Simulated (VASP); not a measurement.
# AlN (P6_3mc) in VASP: further runs

AlN is run at these levels: LDA; tasks: single point, relaxation of cell and atoms.

Everything below comes from runs of VASP 6.6.1. Logs are shortened: lines on timing, memory, paths and dates and some standing lists are left out, and cuts for length are marked.

### Step 1. The cell of the first run

It takes space group P6_3mc (No. 186, hexagonal). The conventional cell has a = 3.089 Å, b = 3.089 Å, c = 4.943 Å, α = 90.00°, β = 90.00°, γ = 120.00°. Within 2.5 Å of Al (site symmetry 3m) lie 4 N at 1.88 to 1.89 Å. Within 2.5 Å of N (site symmetry 3m) lie 4 Al at 1.88 to 1.89 Å.

### Step 2. Single point, LDA

Input file INCAR:

```
SYSTEM = AlN
PREC     = Accurate       ! precision mode
ENCUT    = 600            ! plane-wave cutoff, eV
EDIFF    = 1E-6           ! SCF threshold, eV
ISMEAR   = 0              ! smearing method
SIGMA    = 0.01           ! smearing width, eV
LREAL    = .FALSE.        ! projectors in reciprocal space
LASPH    = .TRUE.         ! aspherical terms in the spheres
NELM     = 120            ! most SCF steps
ALGO     = Normal         ! electronic algorithm
ISIF     = 2              ! what is computed and relaxed
LWAVE    = .FALSE.        ! write WAVECAR
LCHARG   = .FALSE.        ! write CHGCAR
NBANDS   = 16             ! bands
GGA_COMPAT= .FALSE.
```

Input file KPOINTS:

```
regular mesh
0
G
  12 12 6
  0 0 0
```

Input file POSCAR:

```
AlN
1.0
    3.0887697108      0.0000000000      0.0000000000
   -1.5443848554      2.6749530360      0.0000000000
    0.0000000000      0.0000000000      4.9432751879
Al N
2 2
Direct
    0.3333333333      0.6666666667     -0.0009915366
    0.6666666667      0.3333333333      0.4990084634
    0.3333333333      0.6666666667      0.3809915366
    0.6666666667      0.3333333333      0.8809915366
```

Potentials or basis: VASP PAW LDA potentials, release 64 (Al, N).

Run with:

```
$ cat potpaw_LDA.64/Al/POTCAR potpaw_LDA.64/N/POTCAR > POTCAR
$ mpirun -np 1 vasp_std > vasp.out
```

OUTCAR:

```text
SYSTEM = AlN
   PREC = Accurate
   ENCUT = 600
   EDIFF = 1E-6
   ISMEAR = 0
   LREAL = .FALSE.
   LASPH = .TRUE.
   NELM = 120
   ISIF = 2

 ion  position               nearest neighbor table
   1  0.333  0.667  0.999-   4 1.88   4 1.88   4 1.88   3 1.89   2 3.05   2 3.05   2 3.05   2 3.05
                             2 3.05   2 3.05
   2  0.667  0.333  0.499-   3 1.88   3 1.88   3 1.88   4 1.89   1 3.05   1 3.05   1 3.05   1 3.05
                             1 3.05   1 3.05
   3  0.333  0.667  0.381-   2 1.88   2 1.88   2 1.88   1 1.89
   4  0.667  0.333  0.881-   1 1.88   1 1.88   1 1.88   2 1.89

  LATTYP: Found a hexagonal cell.
 ALAT       =     3.0887697108
 C/A-ratio  =     1.6004026362

  Lattice vectors:

 A1 = (   3.0887697108,   0.0000000000,   0.0000000000)
 A2 = (  -1.5443848554,   2.6749530360,   0.0000000000)
 A3 = (   0.0000000000,   0.0000000000,   4.9432751879)

Analysis of symmetry for initial positions (statically):
=====================================================================
 Subroutine PRICEL returns:
 Original cell was already a primitive cell.

 Routine SETGRP: Setting up the symmetry group for a
 hexagonal supercell.

 Subroutine GETGRP returns: Found 12 space group operations
 (whereof  6 operations were pure point group operations)
 out of a pool of 24 trial point group operations.

The static configuration has the point symmetry C_3v.
 The point group associated with its full space group is C_6v.

Analysis of symmetry for dynamics (positions and initial velocities):
=====================================================================
 Subroutine PRICEL returns:
 Original cell was already a primitive cell.

 Routine SETGRP: Setting up the symmetry group for a
 hexagonal supercell.

 Subroutine GETGRP returns: Found 12 space group operations
 (whereof  6 operations were pure point group operations)
 out of a pool of 24 trial point group operations.

The dynamic configuration has the point symmetry C_3v.
 The point group associated with its full space group is C_6v.

 Subroutine INISYM returns: Found 12 space group operations
 (whereof  6 operations are pure point group operations),
 and found     1 'primitive' translations

----------------------------------------------------------------------------------------

                                     Primitive cell

  volume of cell :      40.8429

  direct lattice vectors                    reciprocal lattice vectors
     3.088769711  0.000000000  0.000000000     0.323753499  0.186919170  0.000000000
    -1.544384855  2.674953036  0.000000000     0.000000000  0.373838339  0.000000000
     0.000000000  0.000000000  4.943275188     0.000000000  0.000000000  0.202295030

  length of vectors
     3.088769711  3.088769711  4.943275188     0.373838339  0.373838339  0.202295030

  position of ions in fractional coordinates (direct lattice)
     0.333333333  0.666666667  0.999008463
     0.666666667  0.333333333  0.499008463
     0.333333333  0.666666667  0.380991537
     0.666666667  0.333333333  0.880991537

  ion indices of the primitive-cell ions
   primitive index   ion index
                 1           1
                 2           2
                 3           3
                 4           4

----------------------------------------------------------------------------------------

 KPOINTS: regular mesh

Automatic generation of k-mesh.
 Grid dimensions read from file:
 generate k-points for:   12   12    6

 Generating k-lattice:

  Cartesian coordinates                     Fractional coordinates (reciprocal lattice)
     0.026979458  0.015576597  0.000000000     0.083333333  0.000000000  0.000000000
     0.000000000  0.031153195  0.000000000     0.000000000  0.083333333  0.000000000
     0.000000000  0.000000000  0.033715838     0.000000000  0.000000000  0.166666667

  Length of vectors
     0.031153195  0.031153195  0.033715838

  Shift w.r.t. Gamma in fractional coordinates (k-lattice)
     0.000000000  0.000000000  0.000000000

 Subroutine IBZKPT returns following result:
 ===========================================

 Found     76 irreducible k-points:

 Following reciprocal coordinates:
            Coordinates               Weight
  0.000000  0.000000  0.000000      1.000000
  0.083333 -0.000000  0.000000      6.000000
  0.166667 -0.000000  0.000000      6.000000
  0.250000 -0.000000  0.000000      6.000000
  0.333333 -0.000000  0.000000      6.000000
  0.416667 -0.000000  0.000000      6.000000
[... 16 lines left out ...]
  0.250000 -0.000000  0.166667     12.000000
  0.333333 -0.000000  0.166667     12.000000
 [... further k-points ...]
   k-points           NKPTS =     76   k-points in BZ     NKDIM =     76   number of bands    NBANDS=     16
   number of dos      NEDOS =    301   number of ions     NIONS =      4
   total plane-waves  NPLWV =  31360
   dimension x,y,z NGX =    28 NGY =   28 NGZ =   40
   dimension x,y,z NGXF=    56 NGYF=   56 NGZF=   80
   ions per type =               2   2
   NGX,Y,Z   is equivalent  to a cutoff of  15.07, 15.07, 13.45 a.u.
   NGXF,Y,Z  is equivalent  to a cutoff of  30.14, 30.14, 26.90 a.u.
 SYSTEM =  AlN
   PREC   = accura    normal or accurate (medium, high low for compatibility)
   ISTART =      0    job   : 0-new  1-cont  2-samecut
   ICHARG =      2    charge: 1-file 2-atom 10-const
   ISPIN  =      1    spin polarized calculation?
   LNONCOLLINEAR =      F non collinear calculations
   LSORBIT =      F    spin-orbit coupling
   LASPH  =      T    aspherical Exc in radial PAW
   ENCUT  =  600.0 eV  44.10 Ry    6.64 a.u.   6.17  6.17  9.87*2*pi/ulx,y,z
   NELM   =    120;   NELMIN=  2; NELMDL= -5     # of ELM steps
   EDIFF  = 0.1E-05   stopping-criterion for ELM
   LREAL  =      F    real-space projection
   EDIFFG = 0.1E-04   stopping-criterion for IOM
   NSW    =      0    number of steps for IOM
   IBRION =     -1    ionic relax: 0-MD 1-quasi-New 2-CG
   NFREE  =      0    steps in history (QN), initial steepest desc. (CG)
   ISIF   =      2    stress and relaxation
   ISYM   =      2    0-nonsym 1-usesym 2-fastsym
   POTIM  = 0.5000    time-step for ionic-motion
   TEBEG  =    0.0;   TEEND  =   0.0 temperature during run
   PSTRESS=    0.0 pullay stress
   NELECT =      16.0000    total number of electrons
   NUPDOWN=      -1.0000    fix difference up-down
   EMIN   =  10.00;   EMAX   =-10.00  energy-range for DOS
   EFERMI =   0.00;   METHOD = LEGACY
   ISMEAR =     0;   SIGMA  =   0.01  broadening in eV -4-tet -1-fermi 0-gaus
   EFERMI_NEDOS =   21; number of points for ismear=-14 and -15
   IALGO  =     38    algorithm
   IMIX   =      4    mixing-type and parameters
     AMIX     =   0.40;   BMIX     =  1.00
     AMIX_MAG =   1.60;   BMIX_MAG =  1.00
  volume/ion in A,a.u.               =      10.21        68.91
  Fermi-wavevector in a.u.,A,eV,Ry     =   1.197869  2.263644 19.522866  1.434890
  Thomas-Fermi vector in A             =   2.333773
   LORBIT       =      0    0 simple, 1 ext, 2 COOP (PROOUT), +10 PAW based schemes
   GGA     = CA    functional components
   LHFCALC =     F    Hartree Fock is set to
   AEXX    =    0.0000 exact exchange contribution
   IVDW    =     0    specifies the selected vdW correction
   LEPSILON=     F    determine dielectric tensor
   LRPA    =     F    only Hartree local field effects (RPA)
 non-spin polarized calculation
 Gauss-broadening in eV      SIGMA  =   0.01
  energy-cutoff  :      600.00
  volume of cell :       40.84
 maximum number of plane-waves:      1387
 NGX is ok and might be reduce to    28

 number of electron      15.9999999 magnetization

 Free energy of the ion-electron system (eV)
  ---------------------------------------------------
  ext. energy  EPLUGINS =         0.00000000
  ---------------------------------------------------
  free energy    TOTEN  =       -32.84226445 eV

  energy without entropy =      -32.84226445  energy(sigma->0) =      -32.84226445

 E-fermi :   6.1866     XC(G=0): -11.3432

 val. band max:        6.1145568557   @ k =   0.0000   0.0000   0.0000
 cond. band min:      10.5376752798   @ k =   0.0000   0.0000   0.0000
 fundamental gap:      4.4231184241
 Fermi energy:         6.1866459358

 k-point     1 :       0.0000    0.0000    0.0000
  band No.  band energies     occupation
      1      -9.0591      2.00000
      2      -6.7652      2.00000
      3      -0.0398      2.00000
      4       5.2243      2.00000
      5       5.2243      2.00000
      6       5.8859      2.00000
[... 8 lines left out ...]
     15      19.2375      0.00000
     16      19.2375      0.00000

 k-point     2 :       0.0833   -0.0000    0.0000
  band No.  band energies     occupation
      1      -8.9662      2.00000
      2      -6.7116      2.00000
      3       0.0679      2.00000
      4       4.8029      2.00000
      5       5.1032      2.00000
      6       5.4804      2.00000
[... 8 lines left out ...]
     15      19.2860      0.00000
     16      19.3075      0.00000

 k-point     3 :       0.1667   -0.0000    0.0000
  band No.  band energies     occupation
      1      -8.6952      2.00000
      2      -6.5647      2.00000
      3       0.3855      2.00000
      4       3.7767      2.00000
      5       4.6036      2.00000
      6       4.8200      2.00000
[... 8 lines left out ...]
     15      18.4789      0.00000
     16      18.8676      0.00000

 k-point     4 :       0.2500   -0.0000    0.0000
  band No.  band energies     occupation
      1      -8.2713      2.00000
      2      -6.3693      2.00000
      3       0.8947      2.00000
      4       2.5762      2.00000
      5       3.6236      2.00000
      6       4.4964      2.00000
[... 8 lines left out ...]
     15      18.2508      0.00000
     16      19.3705      0.00000
[... 324 lines left out ...]
 k-point    22 :       0.1667   -0.0000    0.1667
  band No.  band energies     occupation
      1      -8.5886      2.00000
      2      -6.7678      2.00000
      3       0.7078      2.00000
      4       3.8507      2.00000
      5       4.3665      2.00000
      6       4.8785      2.00000
[... 8 lines left out ...]
     15      18.6315      0.00000
     16      19.0094      0.00000

 k-point    23 :       0.2500   -0.0000    0.1667
  band No.  band energies     occupation
      1      -8.1719      2.00000
      2      -6.5395      2.00000
      3       1.0582      2.00000
      4       2.7510      2.00000
      5       3.4314      2.00000
      6       4.5643      2.00000
[... 8 lines left out ...]
     15      18.5118      0.00000
     16      19.4402      0.00000

 k-point    24 :       0.3333   -0.0000    0.1667
  band No.  band energies     occupation
      1      -7.6599      2.00000
      2      -6.3295      2.00000
      3       1.0813      2.00000
      4       2.0971      2.00000
      5       2.6957      2.00000
      6       4.2903      2.00000
[... 8 lines left out ...]
     15      18.5790      0.00000
     16      20.4085      0.00000

 [... further k-points ...]

------------------------ aborting loop because EDIFF is reached ----------------------------------------

  FORCE on cell =-STRESS in cart. coord.  units (eV):
  Direction    XX          YY          ZZ          XY          YZ          ZX
  --------------------------------------------------------------------------------------
  -------------------------------------------------------------------------------------
  Total        0.1341183      0.1341183      0.1297175      0.0000000      0.0000000      0.0000000
  in kB        5.2611669      5.2611669      5.0885338      0.0000000      0.0000000      0.0000000
  external PRESSURE =       5.2036225 kB  Pullay stress =       0.0000000 kB

 VOLUME and BASIS-vectors are now :
 -----------------------------------------------------------------------------
  energy-cutoff  :      600.00
  volume of cell :       40.84
      direct lattice vectors                 reciprocal lattice vectors
     3.088769711  0.000000000  0.000000000     0.323753499  0.186919170  0.000000000
    -1.544384855  2.674953036  0.000000000     0.000000000  0.373838339  0.000000000
     0.000000000  0.000000000  4.943275188     0.000000000  0.000000000  0.202295030

 POSITION                                       TOTAL-FORCE (eV/Angst)
 -----------------------------------------------------------------------------------
     -0.00000      1.78330      4.93837         0.000000      0.000000     -0.000606
      1.54438      0.89165      2.46674         0.000000     -0.000000     -0.000606
     -0.00000      1.78330      1.88335         0.000000     -0.000000      0.000606
      1.54438      0.89165      4.35498        -0.000000      0.000000      0.000606
 -----------------------------------------------------------------------------------
    total drift:                               -0.000000      0.000000     -0.000702

  FREE ENERGIE OF THE ION-ELECTRON SYSTEM (eV)
  ---------------------------------------------------
  free  energy   TOTEN  =       -32.8422644523 eV

  energy  without entropy=      -32.8422644523  energy(sigma->0) =      -32.84226445
```

Run time: 55 s. Hardware: 1 thread of Intel Xeon 8481C, shared host; peak memory 0.18 GiB.

What came out:

```yaml
Free_energy: -32.8423 eV
Pressure: 0.5 GPa
Band_gap_on_the_k_mesh: 4.42 eV
```

Levels at points of the mesh, in eV from the valence-band top:
```tsv
k point	band 6	band 7	band 8	band 9	band 10	band 11
(0.00, 0.00, 0.00)	-0.23	-0.23	0.00	4.42	6.73	10.66
(0.50, 0.00, 0.00)	-2.15	-1.84	-0.71	5.72	5.73	8.27
(0.00, 0.00, 0.50)	-0.57	-0.57	-0.57	6.61	6.61	10.32
(0.50, 0.00, 0.50)	-1.51	-1.40	-1.40	5.26	5.26	9.21
```

### Step 3. Single point, LDA

This run uses another cell than the first one, of 10.45 Å³/atom.

Input file INCAR:

```
PREC     = Accurate       # precision mode
ENCUT    = 600            # plane-wave cutoff, eV
EDIFF    = 1E-6           # SCF threshold, eV
ISMEAR   = 0              # smearing method
SIGMA    = 0.1            # smearing width, eV
LREAL    = False          # projectors in reciprocal space
LASPH    = True           # aspherical terms in the spheres
NELM     = 120            # most SCF steps
ALGO     = Normal         # electronic algorithm
ISIF     = 2              # what is computed and relaxed
LWAVE    = False          # write WAVECAR
LCHARG   = False          # write CHGCAR
GGA      = CA             # functional
NBANDS   = 16             # bands
GGA_COMPAT= False
```

Input file KPOINTS:

```
Automatic mesh
0
Gamma
  6 6 4
```

Input file POSCAR:

```
AlN
1.0
    3.1130000000      0.0000000000      0.0000000000
   -1.5565000000      2.6959370820      0.0000000000
    0.0000000000      0.0000000000      4.9810000000
Al N
2 2
Direct
    0.3333333333      0.6666666667      0.0000000000
    0.6666666667      0.3333333333      0.5000000000
    0.3333333333      0.6666666667      0.3800000000
    0.6666666667      0.3333333333      0.8800000000
```

Potentials or basis: VASP PAW LDA potentials, release 64 (Al, N).

Run with:

```
$ cat potpaw_LDA.64/Al/POTCAR potpaw_LDA.64/N/POTCAR > POTCAR
$ mpirun -np 1 vasp_std > vasp.out
```

It took 18 s on 1 thread of Intel Xeon 8481C, shared host; peak memory 0.15 GiB.

Results (log left out):

| Item | Value |
| --- | --- |
| Free energy | -32.8295 eV |
| Pressure | -4.2 GPa |
| Largest force | 0.121 eV/Å |
| Band gap on the k mesh | 4.25 eV |

Forces in eV/Å, atoms in the order of the input:
```
Al   0.000  0.000 -0.121
Al   0.000  0.000 -0.121
N    0.000  0.000  0.121
N    0.000  0.000  0.121
```

Stress tensor (GPa, compression positive):
```
-4.77  0.00  0.00
 0.00 -4.77  0.00
 0.00  0.00 -3.09
```

Levels at points of the mesh, in eV from the valence-band top:
```tsv
k point	band 6	band 7	band 8	band 9	band 10	band 11
(0.00, 0.00, 0.00)	-0.18	-0.18	0.00	4.25	6.55	10.48
(0.50, 0.00, 0.00)	-2.08	-1.80	-0.66	5.67	5.69	8.10
(0.00, 0.00, 0.50)	-0.52	-0.52	-0.52	6.42	6.42	10.16
(0.50, 0.00, 0.50)	-1.45	-1.36	-1.36	5.21	5.21	9.11
```

Caveat: the cell stands under tension.

### Step 4. Relaxation of cell and atoms, LDA

Input file INCAR:

```
PREC     = Accurate       # precision mode
ENCUT    = 600            # plane-wave cutoff, eV
EDIFF    = 1E-7           # SCF threshold, eV
ISMEAR   = 0              # smearing method
SIGMA    = 0.01           # smearing width, eV
LREAL    = False          # projectors in reciprocal space
LASPH    = True           # aspherical terms in the spheres
NELM     = 120            # most SCF steps
ALGO     = Normal         # electronic algorithm
ISIF     = 3              # what is computed and relaxed
LWAVE    = False          # write WAVECAR
LCHARG   = False          # write CHGCAR
GGA      = CA             # functional
IBRION   = 2              # ionic algorithm
NSW      = 80             # ionic steps
EDIFFG   = -0.001         # ionic threshold
GGA_COMPAT= False        
NELMIN   = 4
```

Input file KPOINTS:

```
regular mesh
0
Gamma
  12 12 6
```

Input file POSCAR:

```
AlN
1.0
    3.0887697108      0.0000000000      0.0000000000
   -1.5443848554      2.6749530360      0.0000000000
    0.0000000000      0.0000000000      4.9432751879
Al N
2 2
Direct
    0.3333333333      0.6666666667     -0.0009915366
    0.6666666667      0.3333333333      0.4990084634
    0.3333333333      0.6666666667      0.3809915366
    0.6666666667      0.3333333333      0.8809915366
```

Run with:

```
$ cat potpaw_LDA.64/Al/POTCAR potpaw_LDA.64/N/POTCAR > POTCAR
$ mpirun -np 1 vasp_std > vasp.out
```

Run time: 2.2 min. Hardware: 1 thread of Intel Xeon 8481C, shared host; peak memory 0.18 GiB.

The run converged. Its results:

```yaml
Free_energy: -32.8424 eV
Relaxed_volume: 10.24 Å³/atom
Relaxed_cell: a = 3.091 Å, b = 3.091 Å, c = 4.948 Å, α = 90.00°, β = 90.00°, γ = 120.00°
Space_group_after_relaxing_to_0.1_Å: P6_3mc (No. 186)
Energy_gained_by_relaxing: 0.0 meV/atom
Ionic_steps: 5
Pressure_after_relaxing: 0.0 GPa
Band_gap_on_the_k_mesh: 4.40 eV
```

The path:
| step | energy change (eV) | largest force (eV/Å) | pressure (GPa) | volume (Å³) |
| --- | --- | --- | --- | --- |
| 1 | 0.0000 | 0.0006 | 0.55 | 40.84 |
| 2 | 0.0000 | 0.0017 | -0.52 | 41.05 |
| 3 | -0.0002 | 0.0005 | 0.00 | 40.95 |
| 4 | -0.0002 | 0.0005 | 0.01 | 40.95 |
| 5 | -0.0002 | 0.0009 | 0.01 | 40.95 |

Final structure:
```
Al N
1.0
     3.09132    0.00000    0.00000
    -1.54566    2.67716    0.00000
     0.00000    0.00000    4.94759
Al N
2 2
Cartesian
  0.0000 1.7848 4.9427
  1.5457 0.8924 2.4689
  0.0000 1.7848 1.8850
  1.5457 0.8924 4.3588
```

Levels at points of the mesh, in eV from the valence-band top:
```csv
k point,band 4,band 5,band 6,band 7,band 8,band 9,band 10,band 11,band 12
"(0.00, 0.00, 0.00)",-0.89,-0.89,-0.23,-0.23,0.00,4.40,6.71,10.64,11.08
"(0.50, 0.00, 0.00)",-4.25,-3.43,-2.15,-1.84,-0.71,5.72,5.72,8.25,10.27
"(0.00, 0.00, 0.50)",-3.37,-0.57,-0.57,-0.57,-0.57,6.59,6.59,10.30,10.30
"(0.50, 0.00, 0.50)",-5.74,-1.51,-1.51,-1.40,-1.40,5.25,5.25,9.19,9.19
```

### Step 5. Summary

```csv
task,cell,k mesh,smearing,gap on the mesh (eV),pressure (GPa)
single point,"a = 3.089, b = 3.089, c = 4.943 Å, angles 90.0, 90.0, 120.0°, 4 atoms, atomic positions A",12 × 12 × 6,gaussian 0.01 eV,4.42,0.5
single point,"a = 3.113, b = 3.113, c = 4.981 Å, angles 90.0, 90.0, 120.0°, 4 atoms, atomic positions B",6 × 6 × 4,gaussian 0.1 eV,4.25,-4.2
relaxation of cell and atoms,"relaxed from a = 3.089, b = 3.089, c = 4.943 Å, angles 90.0, 90.0, 120.0°, 4 atoms, atomic positions A",12 × 12 × 6,gaussian 0.01 eV,4.40,0.0
```

Alike in all rows: level LDA; potentials or basis VASP PAW LDA potentials, release 64 (Al, N); no spin polarisation; cutoff (eV) 600.

Caveats: the cell stands under tension (at least some runs).

Absolute energies hang on the potentials; compare differences alone.
